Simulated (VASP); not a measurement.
Runs of VASP 6.6.1 on Co. The structure is that of space group Fm-3m (No. 225), or close to it. The cells are those of the table. This isn't the form of Co at room conditions, which is hcp.

```tsv
task	cell	k mesh	gap on the mesh (eV)	pressure (GPa)
single point	a = 2.378 Å, angles 60.0°, 1 atom	18 × 18 × 18	none	24.1
single point	a = 2.445 Å, angles 60.0°, 1 atom	15 × 15 × 15	none	-0.9
single point	a = 2.445 Å, angles 60.0°, 1 atom	26 × 26 × 26	none	(b)
single point	a = 2.477 Å, angles 60.0°, 1 atom	18 × 18 × 18	none	(a)
relaxation of cell and atoms	relaxed from a = 2.502 Å, angles 60.0°, 1 atom	15 × 15 × 15	none	0.1
single point	a = 2.539 Å, angles 60.0°, 1 atom	18 × 18 × 18	none	-21.9
single point	a = 2.412 Å, angles 60.0°, 1 atom	18 × 18 × 18	none	10.2
single point	a = 2.343 Å, angles 60.0°, 1 atom	18 × 18 × 18	none	41.7
single point	a = 2.445 Å, angles 60.0°, 1 atom	18 × 18 × 18	none	-0.9
single point	a = 2.509 Å, angles 60.0°, 1 atom	18 × 18 × 18	none	-16.5
```

Alike in all rows: level PBE; potentials or basis VASP PAW PBE potentials, release 64 (Co); no spin polarisation; cutoff (eV) 600; smearing fermi-dirac 0.1 eV.

Problem. Estimate the missing entries.

Solution. (a) -9.6; (b) -0.8.

Caveats: the run has no spin polarisation; the cell stands under pressure (at least some runs); the cell stands under tension (at least some runs).

A gap of «none» marks levels without a gap at the run's occupations.

Wall times: PBE single point (9 runs), 14 to 62 s each; PBE cell relaxation, 41 s. They ran on one MPI rank of Intel Xeon 8259CL. Launch command: `mpirun -np 1 vasp_std > vasp.out`. This isn't a like-for-like benchmark. The hosts were shared with other jobs, which can slow a run.
